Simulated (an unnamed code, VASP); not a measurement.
# Two plane-wave programs on La5N

```
La N
1.0
     0.00000    4.59218    4.59218
     4.59218    0.00000    4.59218
     4.59218    4.59218    0.00000
La N
5 1
Direct
  0.75000 0.75000 0.75000
  0.12452 0.62645 0.12452
  0.12452 0.12452 0.12452
  0.62645 0.12452 0.12452
  0.12452 0.12452 0.62645
  0.50000 0.50000 0.50000
```

Alike in both runs: task relaxation of cell and atoms; functional PBE; k mesh 8 × 8 × 8; occupations gaussian, width 0.1 eV; no spin polarisation.

|  | VASP | unnamed code |
| --- | --- | --- |
| version | VASP 6.6.1 | unnamed code |
| potentials or method | VASP PAW PBE potentials, release 64 (La, N) | scalar-relativistic, plane waves, PAW |
| plane-wave cutoff (eV) | 600 | 420 |
| valence electrons in the cell | 60 | 60 |

|  | VASP | unnamed code | unnamed code less VASP |
| --- | --- | --- | --- |
| gap on the k mesh at the Fermi level, each at its own relaxed structure (eV) | none | none | - |
| relaxed volume (Å³/atom) | 32.11 | 32.13 | +0.025 |
| relaxed length of the cell vector where the two differ most in proportion (Å) | 6.483 | 6.485 | +0.0017 |

A gap of «none» marks a metal or a gap that the smearing closes.

Neither program's run includes spin-orbit coupling.

Run times:

- unnamed code: 97 s of wall time on 1 thread of an Arm Neoverse V1, started by `dft run input.yaml --threads 1 --pin off --max-ram 2560MiB --backend cpu --events-out ev --progress --plain --runs-dir out`.

Each time is that of a single run on a host shared with other jobs, which can slow it. The unnamed code's time covers its whole relaxation, of 4 steps. The unnamed code was a development build.
